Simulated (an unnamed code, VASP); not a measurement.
**One calculation of WS2, two programs**

```
W S
1.0
     3.18321    0.00000    0.00000
    -1.59160    2.75674    0.00000
     0.00000    0.00000   23.66876
W S
2 4
Direct
  0.33333 0.66667 0.63732
  0.66667 0.33333 0.36268
  0.33333 0.66667 0.29682
  0.66667 0.33333 0.57144
  0.33333 0.66667 0.42856
  0.66667 0.33333 0.70318
```

Alike in both runs: task single point; functional r2SCAN; k mesh 12 × 12 × 2; occupations gaussian, width 0.05 eV; no spin polarisation.

|  | VASP | unnamed code |
| --- | --- | --- |
| version | VASP 6.6.1 | unnamed code |
| potentials or method | VASP PAW PBE potentials, release 64 (W_sv, S) | scalar-relativistic, plane waves, PAW |
| plane-wave cutoff (eV) | 520 | 500 |
| valence electrons in the cell | 52 | 52 |

```tsv
	VASP	unnamed code	unnamed code less VASP
gap on the k mesh at the Fermi level (eV)	1.58	1.56	-0.018
least direct gap on the mesh (eV)	1.90	1.89	-0.004
rms of the force components (eV/Å)	0.006	0.006	-0.0003
```

VASP's potentials were made for PBE, not for r2SCAN. Atom by atom the forces differ by 0.010 eV/Å (rms over components). With one functional, cell and mesh, what is left measures potentials, basis and numerics.

Neither program's run includes spin-orbit coupling.

Run times:

|  | VASP | unnamed code |
| --- | --- | --- |
| wall time | not given | 36 s |
| run on | 1 core | 2 threads |
| processor | Intel Xeon Platinum 8488C (Sapphire Rapids) | Intel Xeon at 2.5 GHz (Skylake/Cascade Lake) |
| launch command | `mpirun -np 1 vasp_std > vasp.out` | `dft run input.yaml --threads 2 --pin off --max-ram 5120MiB --backend cpu --events-out ev --progress --plain --runs-dir out` |

Each time is that of a single run on a shared host, so it is rough. A time includes anything else that the run computed. The unnamed code was a development build. These times show the scale of the cost.
